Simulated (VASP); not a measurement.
TeMoS, a slab with vacuum:

```
Mo S Te
1.0
     3.36756    0.00000    0.00000
    -1.68378    2.91640    0.00000
     0.00000    0.00000   31.05335
Mo S Te
1 1 1
Direct
  0.33333 0.66667 0.29433
  0.66667 0.33333 0.34149
  0.66667 0.33333 0.23366
```

Base run:

* Program: VASP 6.6.1
* Functional: PBE
* Potentials or basis: VASP PAW PBE potentials, release 64 (Mo_sv, S, Te)
* Cutoff: 400 eV
* k mesh: 6 × 6 × 1
* Occupations: gaussian, width 0.01 eV
* Spin: no spin polarisation

Its results: band gap on the k mesh 0.97 eV (least direct gap 1.38 eV); largest force 0.271 eV/Å.

Q: The run is repeated on the same cell with these changes: functional from PBE to r2SCAN; cutoff from 400 eV to 440 eV; further incar settings from ALGO = Normal; EDIFF = 1e-06; NBANDS = 20; NELMDL = -8 to ALGO = Normal; EDIFF = 1e-06; NBANDS = 20. What comes out?

A: Band gap on the k mesh 1.04 eV (least direct gap 1.47 eV); largest force 0.026 eV/Å.

Caveats: spin-orbit coupling is left out, which moves the levels of the heavy elements; the PAW data sets were made with another functional, which shifts forces and pressure a little (at least some runs).

A k mesh can miss the band edges.

Wall times with 3 atoms in the input: PBE single point, 60 s on one MPI rank of Intel Xeon (Emerald Rapids); r2SCAN single point, 5.4 min on one MPI rank of Intel Xeon 8481C. Launch command: `mpirun -np 1 vasp_std > vasp.out`. Each time covers all that its run computed. The hosts were shared with other jobs.
